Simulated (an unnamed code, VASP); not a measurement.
Given: the input of a run of VASP 6.6.1 on Ge.

The input INCAR:

```
SYSTEM = Ge
ALGO = Normal ; EDIFF = 1E-6
EDIFFG = -0.005 ; ENCUT = 600
GGA = RE ; IBRION = 2
ISIF = 3 ; ISMEAR = -1
IVDW = 13 ; LASPH = .TRUE.
LCHARG = .FALSE. ; LREAL = .FALSE.
LWAVE = .FALSE. ; NELM = 80
NSW = 80 ; PREC = Accurate
SIGMA = 0.05
```

File KPOINTS:

```
k-points
0
G
  11 11 11
  0 0 0
```

File POSCAR:

```
Ge
1.0
   -2.5744897190      2.5744897190      1.3974126432
    2.5744897190     -2.5744897190      1.3974126432
    2.5744897190      2.5744897190     -1.3974126432
Ge
2
Direct
    0.5000000000      0.5000000000      0.0000000000
    0.2500000000      0.7500000000      0.5000000000
```

Potentials or basis: VASP PAW PBE potentials, release 64 (Ge_d).

Launch:

```console
$ cat potpaw_PBE.64/Ge_d/POTCAR > POTCAR
$ mpirun -np 1 vasp_std > vasp.out
```

**Question.** Set up the same calculation for the unnamed code. Potentials there: all-electron LAPW, scalar-relativistic.

**Answer.** As run (the cutoff follows the program's own potentials):

input.yaml

```yaml
crystal:
  lattice:
    - [-2.574489719, 2.574489719, 1.3974126432]
    - [2.574489719, -2.574489719, 1.3974126432]
    - [2.574489719, 2.574489719, -1.3974126432]
  atoms:
    - { symbol: Ge, position: [0.5, 0.5, 0.0] }
    - { symbol: Ge, position: [0.25, 0.75, 0.5] }
kpoints:
  mp_grid: { grid: [11, 11, 11] }
scf:
  occupations: { method: fermi_dirac, width: 0.05 }
hamiltonian:
  xc: revpbe
  dispersion: d4
  pseudopotentials: { kind: all_electron, lapw: { basis_error: 0.001 } }
output:
  forces: true
  stress: true
relax:
  f_tol: 0.005
  max_steps: 60
  cell: {}
```

Potentials or basis: all-electron LAPW, scalar-relativistic.

The run is started by

```console
$ dft run input.yaml --threads 1 --pin off --max-ram 3072MiB --backend cpu --events-out ev --progress --plain --runs-dir out
```

Both were run:

|  | VASP | unnamed code | unnamed code less VASP |
| --- | --- | --- | --- |
| relaxed volume (Å³/atom) | 18.34 | 18.33 | -0.016 |
| relaxed length of the cell vector where the two differ most in proportion (Å) | 3.888 | 3.887 | -0.0010 |

VASP's potentials were made for PBE, not for revPBE. The unnamed code ran all-electron here, and VASP with PAW potentials.

Cost of the runs:

|  | VASP | unnamed code |
| --- | --- | --- |
| wall time | not given | 57 s |
| run on | 1 core | 1 thread |
| processor | Intel Xeon 6975P-C (Granite Rapids) | Arm Neoverse V1 |
| launch command | `mpirun -np 1 vasp_std > vasp.out` | `dft run input.yaml --threads 1 --pin off --max-ram 3072MiB --backend cpu --events-out ev --progress --plain --runs-dir out` |

Each run was timed once on a host shared with other jobs, which can slow it. The unnamed code's time covers its whole relaxation, of 4 steps. The unnamed code was a development build.
